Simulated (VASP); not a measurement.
# Si4W (Immm) in VASP: single point with PBE

Aim: the single point of Si4W with PBE.

All numbers are computed with VASP 6.6.1; they aren't measurements. Logs are shortened: lines on timing, memory, paths and dates and some standing lists are left out, and cuts for length are marked.

### 1 The cell of the first run

The structure is orthorhombic, space group Immm (No. 71). The conventional cell has a = 4.641 Å, b = 5.858 Å, c = 6.115 Å, α = 90.00°, β = 90.00°, γ = 90.00°. Within 3.1 Å of Si (site symmetry m) lie 4 Si at 2.33 to 2.50 Å and 3 W at 2.58 to 2.85 Å. Within 3.4 Å of W (site symmetry mmm) lie 12 Si at 2.58 to 2.85 Å.

The cell was generated, and may not be a known phase.

### 2 Single point, PBE

INCAR

```
PREC     = Accurate       # precision mode
ENCUT    = 500            # plane-wave cutoff, eV
EDIFF    = 1E-6           # SCF threshold, eV
ISMEAR   = 0              # smearing method
SIGMA    = 0.2            # smearing width, eV
LREAL    = False          # projectors in reciprocal space
LASPH    = True           # aspherical terms in the spheres
NELM     = 120            # most SCF steps
ALGO     = Normal         # electronic algorithm
ISIF     = 2              # what is computed and relaxed
LWAVE    = False          # write WAVECAR
LCHARG   = False          # write CHGCAR
GGA      = PE             # functional
NBANDS   = 23             # bands
GGA_COMPAT= False
```

KPOINTS

```
regular mesh
0
Gamma
  5 5 5
```

POSCAR

```
Si4W
1.0
   -2.3203169694      2.9289285674      3.0573796592
    2.3203169694     -2.9289285674      3.0573796592
    2.3203169694      2.9289285674     -3.0573796592
Si W
4 1
Direct
    0.6090592641      0.3097720362      0.2992872278
    1.0104848084      0.3097720362      0.7007127722
   -0.0104848084      0.6902279638      0.2992872278
    0.3909407359      0.6902279638      0.7007127722
    0.0000000000      0.0000000000      0.0000000000
```

Potentials or basis: VASP PAW PBE potentials, release 64 (Si, W_sv).

The run is started by

```sh
$ cat potpaw_PBE.64/Si/POTCAR potpaw_PBE.64/W_sv/POTCAR > POTCAR
$ mpirun -np 1 vasp_std > vasp.out
```

OUTCAR:

```text
PREC = Accurate
   ENCUT = 500
   EDIFF = 1E-6
   ISMEAR = 0
   LREAL = False
   LASPH = True
   NELM = 120
   ISIF = 2
   GGA = PE

 ion  position               nearest neighbor table
   1  0.609  0.310  0.299-   3 2.33   2 2.35   4 2.50   4 2.50   5 2.58   5 2.85   5 2.85
   2  0.010  0.310  0.701-   4 2.33   1 2.35   3 2.50   3 2.50   5 2.58   5 2.85   5 2.85
   3  0.990  0.690  0.299-   1 2.33   4 2.35   2 2.50   2 2.50   5 2.58   5 2.85   5 2.85
   4  0.391  0.690  0.701-   2 2.33   3 2.35   1 2.50   1 2.50   5 2.58   5 2.85   5 2.85
   5  0.000  0.000  0.000-   2 2.58   3 2.58   1 2.58   4 2.58   4 2.85   1 2.85   1 2.85   4 2.85
                             2 2.85   3 2.85   3 2.85   2 2.85

  LATTYP: Found a body centered orthorhombic cell.
 ALAT       =     4.6406339388
 B/A-ratio  =     1.2622967491
 C/A-ratio  =     1.3176560356

  Lattice vectors:

 A1 = (  -2.3203169694,   2.9289285674,   3.0573796592)
 A2 = (   2.3203169694,  -2.9289285674,   3.0573796592)
 A3 = (   2.3203169694,   2.9289285674,  -3.0573796592)

Analysis of symmetry for initial positions (statically):
=====================================================================
 Subroutine PRICEL returns:
 Original cell was already a primitive cell.

 Routine SETGRP: Setting up the symmetry group for a
 body centered orthorhombic supercell.

 Subroutine GETGRP returns: Found  8 space group operations
 (whereof  8 operations were pure point group operations)
 out of a pool of  8 trial point group operations.

The static configuration has the point symmetry D_2h.

Analysis of symmetry for dynamics (positions and initial velocities):
=====================================================================
 Subroutine PRICEL returns:
 Original cell was already a primitive cell.

 Routine SETGRP: Setting up the symmetry group for a
 body centered orthorhombic supercell.

 Subroutine GETGRP returns: Found  8 space group operations
 (whereof  8 operations were pure point group operations)
 out of a pool of  8 trial point group operations.

The dynamic configuration has the point symmetry D_2h.

 Subroutine INISYM returns: Found  8 space group operations
 (whereof  8 operations are pure point group operations),
 and found     1 'primitive' translations

----------------------------------------------------------------------------------------

                                     Primitive cell

  volume of cell :      83.1123

  direct lattice vectors                    reciprocal lattice vectors
    -2.320316969  2.928928567  3.057379659     0.000000000  0.170710889  0.163538734
     2.320316969 -2.928928567  3.057379659     0.215487800  0.000000000  0.163538734
     2.320316969  2.928928567 -3.057379659     0.215487800  0.170710889  0.000000000

  length of vectors
     4.828049686  4.828049686  4.828049686     0.236404580  0.270517855  0.274913077

  position of ions in fractional coordinates (direct lattice)
     0.609059264  0.309772036  0.299287228
     0.010484808  0.309772036  0.700712772
     0.989515192  0.690227964  0.299287228
     0.390940736  0.690227964  0.700712772
     0.000000000  0.000000000  0.000000000

  ion indices of the primitive-cell ions
   primitive index   ion index
                 1           1
                 2           2
                 3           3
                 4           4
                 5           5

----------------------------------------------------------------------------------------

 KPOINTS: regular mesh

Automatic generation of k-mesh.
 Grid dimensions read from file:
 generate k-points for:    5    5    5

 Generating k-lattice:

  Cartesian coordinates                     Fractional coordinates (reciprocal lattice)
     0.000000000  0.034142178  0.032707747     0.200000000 -0.000000000  0.000000000
     0.043097560  0.000000000  0.032707747    -0.000000000  0.200000000  0.000000000
     0.043097560  0.034142178  0.000000000    -0.000000000  0.000000000  0.200000000

  Length of vectors
     0.047280916  0.054103571  0.054982615

  Shift w.r.t. Gamma in fractional coordinates (k-lattice)
     0.000000000  0.000000000  0.000000000

 Subroutine IBZKPT returns following result:
 ===========================================

 Found     27 irreducible k-points:

 Following reciprocal coordinates:
            Coordinates               Weight
  0.000000  0.000000  0.000000      1.000000
  0.200000  0.000000 -0.000000      4.000000
  0.400000 -0.000000  0.000000      4.000000
  0.000000  0.200000 -0.000000      4.000000
  0.200000  0.200000  0.000000      8.000000
  0.400000  0.200000  0.000000      8.000000
[... 16 lines left out ...]
 -0.400000 -0.200000  0.200000      4.000000
 -0.200000 -0.200000  0.200000      2.000000
 [... further k-points ...]
   k-points           NKPTS =     27   k-points in BZ     NKDIM =     27   number of bands    NBANDS=     23
   number of dos      NEDOS =    301   number of ions     NIONS =      5
   total plane-waves  NPLWV =  46656
   dimension x,y,z NGX =    36 NGY =   36 NGZ =   36
   dimension x,y,z NGXF=    72 NGYF=   72 NGZF=   72
   ions per type =               4   1
   NGX,Y,Z   is equivalent  to a cutoff of  12.40, 12.40, 12.40 a.u.
   NGXF,Y,Z  is equivalent  to a cutoff of  24.79, 24.79, 24.79 a.u.
 SYSTEM =  unknown system
   PREC   = accura    normal or accurate (medium, high low for compatibility)
   ISTART =      0    job   : 0-new  1-cont  2-samecut
   ICHARG =      2    charge: 1-file 2-atom 10-const
   ISPIN  =      1    spin polarized calculation?
   LNONCOLLINEAR =      F non collinear calculations
   LSORBIT =      F    spin-orbit coupling
   LASPH  =      T    aspherical Exc in radial PAW
   ENCUT  =  500.0 eV  36.75 Ry    6.06 a.u.   8.80  8.80  8.80*2*pi/ulx,y,z
   NELM   =    120;   NELMIN=  2; NELMDL= -5     # of ELM steps
   EDIFF  = 0.1E-05   stopping-criterion for ELM
   LREAL  =      F    real-space projection
   EDIFFG = 0.1E-04   stopping-criterion for IOM
   NSW    =      0    number of steps for IOM
   IBRION =     -1    ionic relax: 0-MD 1-quasi-New 2-CG
   NFREE  =      0    steps in history (QN), initial steepest desc. (CG)
   ISIF   =      2    stress and relaxation
   ISYM   =      2    0-nonsym 1-usesym 2-fastsym
   POTIM  = 0.5000    time-step for ionic-motion
   TEBEG  =    0.0;   TEEND  =   0.0 temperature during run
   PSTRESS=    0.0 pullay stress
   NELECT =      30.0000    total number of electrons
   NUPDOWN=      -1.0000    fix difference up-down
   EMIN   =  10.00;   EMAX   =-10.00  energy-range for DOS
   EFERMI =   0.00;   METHOD = LEGACY
   ISMEAR =     0;   SIGMA  =   0.20  broadening in eV -4-tet -1-fermi 0-gaus
   EFERMI_NEDOS =   21; number of points for ismear=-14 and -15
   IALGO  =     38    algorithm
   IMIX   =      4    mixing-type and parameters
     AMIX     =   0.40;   BMIX     =  1.00
     AMIX_MAG =   1.60;   BMIX_MAG =  1.00
  volume/ion in A,a.u.               =      16.62       112.17
  Fermi-wavevector in a.u.,A,eV,Ry     =   1.165628  2.202718 18.486092  1.358689
  Thomas-Fermi vector in A             =   2.302152
   LORBIT       =      0    0 simple, 1 ext, 2 COOP (PROOUT), +10 PAW based schemes
   GGA     = PE    functional components
   LHFCALC =     F    Hartree Fock is set to
   AEXX    =    0.0000 exact exchange contribution
   IVDW    =     0    specifies the selected vdW correction
   LEPSILON=     F    determine dielectric tensor
   LRPA    =     F    only Hartree local field effects (RPA)
 non-spin polarized calculation
 Gauss-broadening in eV      SIGMA  =   0.20
  energy-cutoff  :      500.00
  volume of cell :       83.11
 maximum number of plane-waves:      2129
   NGX = 17   NGY = 17   NGZ = 17

 number of electron      30.0000003 magnetization

 Free energy of the ion-electron system (eV)
  ---------------------------------------------------
  ext. energy  EPLUGINS =         0.00000000
  ---------------------------------------------------
  free energy    TOTEN  =       -33.55598381 eV

  energy without entropy =      -33.50816901  energy(sigma->0) =      -33.53207641

 E-fermi :   8.4926     XC(G=0): -10.9054

 val. band max:        8.4768953240   @ k =   0.2000   0.2000   0.2000
 cond. band min:       8.5404944743   @ k =  -0.4000   0.4000   0.2000
 fundamental gap:      0.0635991503
 Fermi energy:         8.4925966029

 k-point     1 :       0.0000    0.0000    0.0000
  band No.  band energies     occupation
      1     -65.6635      2.00000
      2     -29.9291      2.00000
      3     -29.8750      2.00000
      4     -29.8505      2.00000
      5      -4.5759      2.00000
      6       0.6997      2.00000
[... 15 lines left out ...]
     22      11.6720      0.00000
     23      11.6905      0.00000

 k-point     2 :       0.2000    0.0000   -0.0000
  band No.  band energies     occupation
      1     -65.6636      2.00000
      2     -29.9293      2.00000
      3     -29.8756      2.00000
      4     -29.8510      2.00000
      5      -4.2829      2.00000
      6      -0.1094      2.00000
[... 15 lines left out ...]
     22      11.9909      0.00000
     23      12.4293      0.00000

 k-point     3 :       0.4000   -0.0000    0.0000
  band No.  band energies     occupation
      1     -65.6635      2.00000
      2     -29.9296      2.00000
      3     -29.8767      2.00000
      4     -29.8518      2.00000
      5      -3.5726      2.00000
      6      -1.4069      2.00000
[... 15 lines left out ...]
     22      13.6787      0.00000
     23      13.6788      0.00000

 k-point     4 :       0.0000    0.2000   -0.0000
  band No.  band energies     occupation
      1     -65.6635      2.00000
      2     -29.9306      2.00000
      3     -29.8755      2.00000
      4     -29.8509      2.00000
      5      -4.1503      2.00000
      6       0.4977      2.00000
[... 15 lines left out ...]
     22      12.8663      0.00000
     23      13.0988      0.00000

 k-point     5 :       0.2000    0.2000    0.0000
  band No.  band energies     occupation
      1     -65.6635      2.00000
      2     -29.9309      2.00000
      3     -29.8763      2.00000
      4     -29.8516      2.00000
      5      -3.6180      2.00000
      6      -0.6079      2.00000
[... 15 lines left out ...]
     22      13.5591      0.00000
     23      13.8320      0.00000

 k-point     6 :       0.4000    0.2000    0.0000
  band No.  band energies     occupation
      1     -65.6635      2.00000
      2     -29.9311      2.00000
      3     -29.8768      2.00000
      4     -29.8520      2.00000
      5      -3.0384      2.00000
      6      -1.4495      2.00000
[... 15 lines left out ...]
     22      12.6097      0.00000
     23      14.0670      0.00000

 k-point     7 :      -0.4000    0.2000   -0.0000
  band No.  band energies     occupation
      1     -65.6635      2.00000
      2     -29.9309      2.00000
      3     -29.8763      2.00000
      4     -29.8516      2.00000
      5      -3.5860      2.00000
      6      -0.6775      2.00000
[... 353 lines left out ...]
     22      13.5396      0.00000
     23      14.6558      0.00000

 k-point    21 :       0.2000   -0.2000    0.2000
  band No.  band energies     occupation
      1     -65.6635      2.00000
      2     -29.9295      2.00000
      3     -29.8762      2.00000
      4     -29.8516      2.00000
      5      -3.9633      2.00000
      6      -0.3164      2.00000
[... 15 lines left out ...]
     22      13.2214      0.00000
     23      13.5250      0.00000

 k-point    22 :       0.4000   -0.2000    0.2000
  band No.  band energies     occupation
      1     -65.6635      2.00000
      2     -29.9298      2.00000
      3     -29.8772      2.00000
      4     -29.8524      2.00000
      5      -3.2259      2.00000
      6      -1.2972      2.00000
[... 15 lines left out ...]
     22      13.4901      0.00000
     23      14.0063      0.00000

 k-point    23 :      -0.4000   -0.2000    0.2000
  band No.  band energies     occupation
      1     -65.6635      2.00000
      2     -29.9298      2.00000
      3     -29.8772      2.00000
      4     -29.8524      2.00000
      5      -3.2873      2.00000
      6      -1.1912      2.00000
[... 15 lines left out ...]
     22      13.6101      0.00000
     23      14.0048      0.00000

 k-point    24 :      -0.2000   -0.2000    0.2000
  band No.  band energies     occupation
      1     -65.6635      2.00000
      2     -29.9295      2.00000
      3     -29.8762      2.00000
      4     -29.8516      2.00000
      5      -4.0076      2.00000
      6      -0.1900      2.00000
[... 15 lines left out ...]
     22      12.8068      0.00000
     23      13.3556      0.00000

 [... further k-points ...]

------------------------ aborting loop because EDIFF is reached ----------------------------------------

  FORCE on cell =-STRESS in cart. coord.  units (eV):
  Direction    XX          YY          ZZ          XY          YZ          ZX
  --------------------------------------------------------------------------------------
  -------------------------------------------------------------------------------------
  Total        0.0257494      0.2561276      0.0168193      0.0000000      0.0000000      0.0000000
  in kB        0.4963777      4.9374364      0.3242306      0.0000000      0.0000000      0.0000000
  external PRESSURE =       1.9193482 kB  Pullay stress =       0.0000000 kB

 VOLUME and BASIS-vectors are now :
 -----------------------------------------------------------------------------
  energy-cutoff  :      500.00
  volume of cell :       83.11
      direct lattice vectors                 reciprocal lattice vectors
    -2.320316969  2.928928567  3.057379659     0.000000000  0.170710889  0.163538734
     2.320316969 -2.928928567  3.057379659     0.215487800  0.000000000  0.163538734
     2.320316969  2.928928567 -3.057379659     0.215487800  0.170710889  0.000000000

 POSITION                                       TOTAL-FORCE (eV/Angst)
 -----------------------------------------------------------------------------------
     -0.00000      1.75318      1.89418        -0.000000     -0.007058     -0.008899
      2.32032      1.17575     -1.16320        -0.000000      0.007058     -0.008899
      0.00000      1.75318      4.22058         0.000000     -0.007058      0.008899
      2.32032      1.17575      1.16320         0.000000      0.007058      0.008899
      0.00000      0.00000      0.00000         0.000000      0.000000     -0.000000
 -----------------------------------------------------------------------------------
    total drift:                               -0.000000      0.000000     -0.000000

  FREE ENERGIE OF THE ION-ELECTRON SYSTEM (eV)
  ---------------------------------------------------
  free  energy   TOTEN  =       -33.5559838064 eV

  energy  without entropy=      -33.5081690082  energy(sigma->0) =      -33.53207641
```

Run time: 31 s. Hardware: 1 thread of Intel Xeon 8481C, shared host; peak memory 0.22 GiB.

What came out:

```yaml
Free_energy: -33.5560 eV
Pressure: 0.2 GPa
Largest_force: 0.011 eV/Å
Band_gap_on_the_k_mesh: zero (bands 15 and 16 overlap by 1.79 eV)
```

Forces on the atoms (eV/Å):
```
Si   0.000 -0.007 -0.009
Si   0.000  0.007 -0.009
Si   0.000 -0.007  0.009
Si   0.000  0.007  0.009
W    0.000  0.000  0.000
```

Caveat: spin-orbit coupling is left out, which moves the levels of the heavy elements.

The gap in the log of VASP goes by the Fermi energy; the results here count the filled bands.